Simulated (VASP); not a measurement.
# N in VASP: notebook, part 2 of 3

VASP 6.6.1. The steps go on from the part before.

**3. Single point, PBE+D3(BJ)**

This run uses another cell than the first one, of 32.40 Å³/atom.

The input, INCAR:

```
SYSTEM = N
  PREC = Accurate
  ENCUT = 1000
  EDIFF = 1E-6
  ISMEAR = -1
  SIGMA = 0.05
  LREAL = .FALSE.
  LASPH = .TRUE.
  NELM = 120
  ALGO = Normal
  ISIF = 2
  LWAVE = .FALSE.
  LCHARG = .FALSE.
  GGA = PE
  IVDW = 12
  NBANDS = 42
  GGA_COMPAT = .FALSE.
```

The input, KPOINTS:

```
Automatic mesh
0
G
  1 1 1
  0 0 0
```

The input, POSCAR:

```
N
1.0
    7.2984980000      0.0000000000      0.0000000000
    0.0000000000      7.2984980000      0.0000000000
    0.0000000000      0.0000000000      7.2984980000
N
12
Direct
    0.9089952481      0.8360487322      0.0850448955
    0.8599440597      0.9375079640      0.1818045302
    0.0292662956      0.9309038654      0.6743853324
   -0.1061177245      0.9907654972      0.7058575614
    0.0163184261      0.3854354691      0.8199632308
   -0.0468041507      0.3829829096      0.9616910219
    0.1709255795      0.3601699966      0.4029596227
    0.2024389128      0.2188943533      0.3549360430
    0.4744263820      0.6589163962      0.0102212811
    0.3713777821      0.7507983149      0.0668219680
    0.4351717299      0.2473385620      0.8160035120
    0.3787217589      0.1121326607      0.7809278019
```

Potentials or basis: VASP PAW PBE potentials, release 64 (N_h).

Started as:

```sh
$ cat potpaw_PBE.64/N_h/POTCAR > POTCAR
$ mpirun -np 1 vasp_gam > vasp.out
```

OUTCAR:

```text
SYSTEM = N
   PREC = Accurate
   ENCUT = 1000
   EDIFF = 1E-6
   ISMEAR = -1
   LREAL = .FALSE.
   LASPH = .TRUE.
   NELM = 120
   ISIF = 2
   GGA = PE
   IVDW = 12
 IVDW          = 12

 ion  position               nearest neighbor table
   1  0.909  0.836  0.085-   2 1.08
   2  0.860  0.938  0.182-   1 1.08
   3  0.029  0.931  0.674-   4 1.10
   4  0.894  0.991  0.706-   3 1.10
   5  0.016  0.385  0.820-   6 1.13
   6  0.953  0.383  0.962-   5 1.13
   7  0.171  0.360  0.403-   8 1.11
   8  0.202  0.219  0.355-   7 1.11
   9  0.474  0.659  0.010-  10 1.09
  10  0.371  0.751  0.067-   9 1.09
  11  0.435  0.247  0.816-  12 1.10
  12  0.379  0.112  0.781-  11 1.10

  LATTYP: Found a simple cubic cell.
 ALAT       =     7.2984980000

  Lattice vectors:

 A1 = (   7.2984980000,   0.0000000000,   0.0000000000)
 A2 = (   0.0000000000,   7.2984980000,   0.0000000000)
 A3 = (   0.0000000000,   0.0000000000,   7.2984980000)

Analysis of symmetry for initial positions (statically):
=====================================================================
 Subroutine PRICEL returns:
 Original cell was already a primitive cell.

 Routine SETGRP: Setting up the symmetry group for a
 simple cubic supercell.

 Subroutine GETGRP returns: Found  1 space group operations
 (whereof  1 operations were pure point group operations)
 out of a pool of 48 trial point group operations.

The static configuration has the point symmetry C_1 .

Analysis of symmetry for dynamics (positions and initial velocities):
=====================================================================
 Subroutine PRICEL returns:
 Original cell was already a primitive cell.

 Routine SETGRP: Setting up the symmetry group for a
 simple cubic supercell.

 Subroutine GETGRP returns: Found  1 space group operations
 (whereof  1 operations were pure point group operations)
 out of a pool of 48 trial point group operations.

The dynamic configuration has the point symmetry C_1 .

 Subroutine INISYM returns: Found  1 space group operations
 (whereof  1 operations are pure point group operations),
 and found     1 'primitive' translations

----------------------------------------------------------------------------------------

                                     Primitive cell

  volume of cell :     388.7769

  direct lattice vectors                    reciprocal lattice vectors
     7.298498000  0.000000000  0.000000000     0.137014493  0.000000000  0.000000000
     0.000000000  7.298498000  0.000000000     0.000000000  0.137014493  0.000000000
     0.000000000  0.000000000  7.298498000     0.000000000  0.000000000  0.137014493

  length of vectors
     7.298498000  7.298498000  7.298498000     0.137014493  0.137014493  0.137014493

  position of ions in fractional coordinates (direct lattice)
     0.908995248  0.836048732  0.085044895
     0.859944060  0.937507964  0.181804530
     0.029266296  0.930903865  0.674385332
     0.893882275  0.990765497  0.705857561
     0.016318426  0.385435469  0.819963231
     0.953195849  0.382982910  0.961691022
     0.170925580  0.360169997  0.402959623
     0.202438913  0.218894353  0.354936043
     0.474426382  0.658916396  0.010221281
     0.371377782  0.750798315  0.066821968
     0.435171730  0.247338562  0.816003512
     0.378721759  0.112132661  0.780927802

  ion indices of the primitive-cell ions
   primitive index   ion index
                 1           1
                 2           2
                 3           3
                 4           4
                 5           5
                 6           6
                 7           7
                 8           8
                 9           9
                10          10
                11          11
                12          12

----------------------------------------------------------------------------------------

 KPOINTS: Automatic mesh

Automatic generation of k-mesh.
 Grid dimensions read from file:
 generate k-points for:    1    1    1

 Generating k-lattice:

  Cartesian coordinates                     Fractional coordinates (reciprocal lattice)
     0.137014493  0.000000000  0.000000000     1.000000000  0.000000000  0.000000000
     0.000000000  0.137014493  0.000000000     0.000000000  1.000000000  0.000000000
     0.000000000  0.000000000  0.137014493     0.000000000  0.000000000  1.000000000

  Length of vectors
     0.137014493  0.137014493  0.137014493

  Shift w.r.t. Gamma in fractional coordinates (k-lattice)
     0.000000000  0.000000000  0.000000000

 Subroutine IBZKPT returns following result:
 ===========================================

 Found      1 irreducible k-points:

 Following reciprocal coordinates:
            Coordinates               Weight
  0.000000  0.000000  0.000000      1.000000
   k-points           NKPTS =      1   k-points in BZ     NKDIM =      1   number of bands    NBANDS=     42
   number of dos      NEDOS =    301   number of ions     NIONS =     12
   total plane-waves  NPLWV = 512000
   dimension x,y,z NGX =    80 NGY =   80 NGZ =   80
   dimension x,y,z NGXF=   160 NGYF=  160 NGZF=  160
   ions per type =              12
   NGX,Y,Z   is equivalent  to a cutoff of  18.22, 18.22, 18.22 a.u.
   NGXF,Y,Z  is equivalent  to a cutoff of  36.44, 36.44, 36.44 a.u.
 SYSTEM =  N
   PREC   = accura    normal or accurate (medium, high low for compatibility)
   ISTART =      0    job   : 0-new  1-cont  2-samecut
   ICHARG =      2    charge: 1-file 2-atom 10-const
   ISPIN  =      1    spin polarized calculation?
   LNONCOLLINEAR =      F non collinear calculations
   LSORBIT =      F    spin-orbit coupling
   LASPH  =      T    aspherical Exc in radial PAW
   ENCUT  = 1000.0 eV  73.50 Ry    8.57 a.u.  18.82 18.82 18.82*2*pi/ulx,y,z
   NELM   =    120;   NELMIN=  2; NELMDL= -5     # of ELM steps
   EDIFF  = 0.1E-05   stopping-criterion for ELM
   LREAL  =      F    real-space projection
   EDIFFG = 0.1E-04   stopping-criterion for IOM
   NSW    =      0    number of steps for IOM
   IBRION =     -1    ionic relax: 0-MD 1-quasi-New 2-CG
   NFREE  =      0    steps in history (QN), initial steepest desc. (CG)
   ISIF   =      2    stress and relaxation
   ISYM   =      2    0-nonsym 1-usesym 2-fastsym
   POTIM  = 0.5000    time-step for ionic-motion
   TEBEG  =    0.0;   TEEND  =   0.0 temperature during run
   PSTRESS=    0.0 pullay stress
   NELECT =      60.0000    total number of electrons
   NUPDOWN=      -1.0000    fix difference up-down
   EMIN   =  10.00;   EMAX   =-10.00  energy-range for DOS
   EFERMI =   0.00;   METHOD = LEGACY
   ISMEAR =    -1;   SIGMA  =   0.05  broadening in eV -4-tet -1-fermi 0-gaus
   EFERMI_NEDOS =   21; number of points for ismear=-14 and -15
   IALGO  =     38    algorithm
   IMIX   =      4    mixing-type and parameters
     AMIX     =   0.40;   BMIX     =  1.00
     AMIX_MAG =   1.60;   BMIX_MAG =  1.00
  volume/ion in A,a.u.               =      32.40       218.63
  Fermi-wavevector in a.u.,A,eV,Ry     =   0.878129  1.659424 10.491601  0.771111
  Thomas-Fermi vector in A             =   1.998173
   LORBIT       =      0    0 simple, 1 ext, 2 COOP (PROOUT), +10 PAW based schemes
   GGA     = PE    functional components
   LHFCALC =     F    Hartree Fock is set to
   AEXX    =    0.0000 exact exchange contribution
   IVDW    =    12    specifies the selected vdW correction
   LEPSILON=     F    determine dielectric tensor
   LRPA    =     F    only Hartree local field effects (RPA)
 non-spin polarized calculation
  energy-cutoff  :     1000.00
  volume of cell :      388.78
 maximum number of plane-waves:     14009
 NGX is ok and might be reduce to    80

 number of electron      60.0000000 magnetization

 Free energy of the ion-electron system (eV)
  ---------------------------------------------------
  ext. energy  EPLUGINS =         0.00000000
  ---------------------------------------------------
  free energy    TOTEN  =      -100.76385805 eV

  energy without entropy =     -100.76385805  energy(sigma->0) =     -100.76385805

 E-fermi :  -6.0238     XC(G=0):  -5.1121

 val. band max:       -7.2688109899   @ k =   0.0000   0.0000   0.0000
 cond. band min:       0.1429969040   @ k =   0.0000   0.0000   0.0000
 fundamental gap:      7.4118078939
 Fermi energy:        -6.0238067018

 k-point     1 :       0.0000    0.0000    0.0000
  band No.  band energies     occupation
      1     -25.8683      2.00000
      2     -25.7370      2.00000
      3     -25.6270      2.00000
      4     -25.5262      2.00000
      5     -25.4048      2.00000
      6     -25.1693      2.00000
[... 34 lines left out ...]
     41       0.9188      0.00000
     42       1.0090      0.00000

------------------------ aborting loop because EDIFF is reached ----------------------------------------

 Edisp (eV)   -0.46038

 E8    (eV) :    -0.1106

  FORCE on cell =-STRESS in cart. coord.  units (eV):
  Direction    XX          YY          ZZ          XY          YZ          ZX
  --------------------------------------------------------------------------------------
  -------------------------------------------------------------------------------------
  Total       0.47557     1.32975    -1.77926    -0.91443     1.57425     0.62676
  in kB       1.95986     5.47999    -7.33244    -3.76842     6.48761     2.58293
  external pressure =        0.04 kB  Pullay stress =        0.00 kB

 VOLUME and BASIS-vectors are now :
 -----------------------------------------------------------------------------
  energy-cutoff  :     1000.00
  volume of cell :      388.78
      direct lattice vectors                 reciprocal lattice vectors
     7.298498000  0.000000000  0.000000000     0.137014493  0.000000000  0.000000000
     0.000000000  7.298498000  0.000000000     0.000000000  0.137014493  0.000000000
     0.000000000  0.000000000  7.298498000     0.000000000  0.000000000  0.137014493

 POSITION                                       TOTAL-FORCE (eV/Angst)
 -----------------------------------------------------------------------------------
      6.63430      6.10190      0.62070         0.909684     -1.938249     -1.709963
      6.27630      6.84240      1.32690        -0.922317      1.902016      1.857147
      0.21360      6.79420      4.92200        -0.359944      0.027577     -0.039944
      6.52400      7.23110      5.15170         0.254414     -0.123332     -0.155553
      0.11910      2.81310      5.98450        -1.617936      0.016558      3.558359
      6.95690      2.79520      7.01890         1.552762      0.079085     -3.487955
      1.24750      2.62870      2.94100         0.307489     -1.298485     -0.500097
      1.47750      1.59760      2.59050        -0.293985      1.327658      0.422031
      3.46260      4.80910      0.07460         1.418425     -1.233923     -0.767385
      2.71050      5.47970      0.48770        -1.426290      1.244380      0.777869
      3.17610      1.80520      5.95560         0.198043      0.368408      0.103615
      2.76410      0.81840      5.69960        -0.020346     -0.371693     -0.058123
 -----------------------------------------------------------------------------------
    total drift:                                0.000453     -0.000092      0.000031

  FREE ENERGIE OF THE ION-ELECTRON SYSTEM (eV)
  ---------------------------------------------------
  free  energy   TOTEN  =      -101.2242416894 eV

  energy  without entropy=     -101.2242416894  energy(sigma->0) =     -101.22424169
```

Wall time 2 min (1 thread of Intel Xeon Platinum 8259CL at 2.50GHz (Skylake/Cascade Lake), shared host); peak memory 0.81 GiB.

Results:

```yaml
Free_energy: -101.2242 eV
Pressure: 0.0 GPa
Largest_force: 3.909 eV/Å
Dispersion_energy_per_atom: -0.038 eV
```

Forces on the atoms (eV/Å):
```
N    0.910 -1.938 -1.710
N   -0.922  1.902  1.857
N   -0.360  0.028 -0.040
N    0.254 -0.123 -0.156
N   -1.618  0.017  3.558
N    1.553  0.079 -3.488
N    0.307 -1.298 -0.500
N   -0.294  1.328  0.422
N    1.418 -1.234 -0.767
N   -1.426  1.244  0.778
N    0.198  0.368  0.104
N   -0.020 -0.372 -0.058
```

Caveat: the k points lie up to 0.86 Å⁻¹ apart, too coarse for converged energies, forces and pressures; the atoms stand as in a frame of molecular dynamics.

(Part 2 of 3 ends here.)
